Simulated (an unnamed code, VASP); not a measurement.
Two plane-wave programs on BN

File INCAR:

```
PREC = Accurate ; ENCUT = 520
EDIFF = 1E-7 ; ISMEAR = 0
SIGMA = 0.05 ; LREAL = False
LASPH = True ; NELM = 100
ALGO = Normal ; ISIF = 2
LWAVE = False ; LCHARG = False
NBANDS = 16
```

Contents of KPOINTS:

```
regular mesh
0
Gamma
  12 12 4
```

POSCAR

```
BN
1.0
    2.3901375143      0.0000000000      0.0000000000
   -1.1950687571      2.0699198059      0.0000000000
    0.0000000000      0.0000000000      6.8706892985
B N
2 2
Direct
    0.3333333333      0.6666666667      0.2500000000
    0.6666666667      0.3333333333      0.7500000000
    0.3333333333      0.6666666667      0.7500000000
    0.6666666667      0.3333333333      0.2500000000
```

Input for the unnamed code:

```yaml
crystal:
  lattice:
    - [2.3901375143, 0.0, 0.0]
    - [-1.1950687571, 2.0699198059, 0.0]
    - [0.0, 0.0, 6.8706892985]
  atoms:
    - { symbol: B, position: [0.3333333333, 0.6666666667, 0.25] }
    - { symbol: B, position: [0.6666666667, 0.3333333333, 0.75] }
    - { symbol: "N", position: [0.3333333333, 0.6666666667, 0.75] }
    - { symbol: "N", position: [0.6666666667, 0.3333333333, 0.25] }
basis:
  ecutwfc: 520.0
kpoints:
  mp_grid: { grid: [12, 12, 4] }
hamiltonian:
  xc: lda
  pseudopotentials: { kind: paw, paw: { folder: soft_1 } }
scf:
  occupations: { method: gaussian, width: 0.05 }
output:
  forces: true
  stress: true
  eigenvalues: true
```

Alike in both runs: task single point; functional LDA; k mesh 12 × 12 × 4; occupations gaussian, width 0.05 eV; no spin polarisation.

```csv
,VASP,unnamed code
version,VASP 6.6.1,unnamed code
potentials or method,"VASP PAW LDA potentials, release 64 (B, N), cutoff 520 eV","scalar-relativistic, plane waves, PAW"
valence electrons in the cell,16,16
```

VASP gave:

```
gap on the k mesh at the Fermi level (eV) : 4.34
least direct gap on the mesh (eV)         : 4.85
```

Question: Which values does the unnamed code return?

Answer: gap on the k mesh at the Fermi level (eV): 4.35; least direct gap on the mesh (eV): 4.85.

LDA's correlation is that of Perdew and Zunger in VASP and of Perdew and Wang (1992) in the unnamed code.

How long it took:

|  | unnamed code | VASP |
| --- | --- | --- |
| wall time | 1.3 s | not given |
| run on | 1 thread | 1 core |
| processor | Intel Xeon 6975P-C (Granite Rapids) | Intel Xeon Platinum 8375C (Ice Lake) |
| launch command | `dft run input.yaml --threads 1 --pin off --max-ram 2048MiB --backend cpu --events-out ev --progress --plain --runs-dir out` | `mpirun -np 1 vasp_std > vasp.out` |

Each time is that of a single run on a shared host, so it is rough. A run may also have computed things that aren't shown. The unnamed code was a development build.
